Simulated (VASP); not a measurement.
A run of VASP 6.6.1 is set up as follows.

Contents of INCAR:

```
SYSTEM = Y
  PREC = Accurate
  ENCUT = 520
  EDIFF = 1E-6
  ISMEAR = -1
  SIGMA = 0.05
  LREAL = .False.
  LASPH = .True.
  NELM = 150
  ALGO = Normal
  ISIF = 2
  LWAVE = .False.
  LCHARG = .False.
  ISPIN = 2
  MAGMOM = 1 1
  LORBIT = 11
  LMAXMIX = 4
  GGA = RP
  NBANDS = 22
```

File KPOINTS:

```
regular mesh
0
Gamma
  16 16 9
  0 0 0
```

File POSCAR:

```
Y
1.0
    3.7011485340      0.0000000000      0.0000000000
   -1.8505742670      3.2052886537      0.0000000000
    0.0000000000      0.0000000000      5.7473058629
Y
2
Direct
    0.3333333333      0.6666666667      0.2500000000
    0.6666666667      0.3333333333      0.7500000000
```

Potentials or basis: VASP PAW PBE potentials, release 64 (Y_sv).

Launch:

```bash
$ cat potpaw_PBE.64/Y_sv/POTCAR > POTCAR
$ mpirun -np 1 vasp_std > vasp.out
```

What does it give for the pressure?

-0.1 GPa.

Estimate the net moment.

-0.06 μB per cell.

Stress tensor (GPa, compression positive):
```
-0.17  0.00  0.00
 0.00 -0.17  0.00
 0.00  0.00  0.06
```

Caveat: the PAW data sets were made with another functional, which shifts forces and pressure a little.

The RPBE single point behind this (2 atoms in its input) took 11 min of wall time on one MPI rank of Intel Xeon Platinum 8488C (Sapphire Rapids). The host was shared with other jobs, which can slow a run.
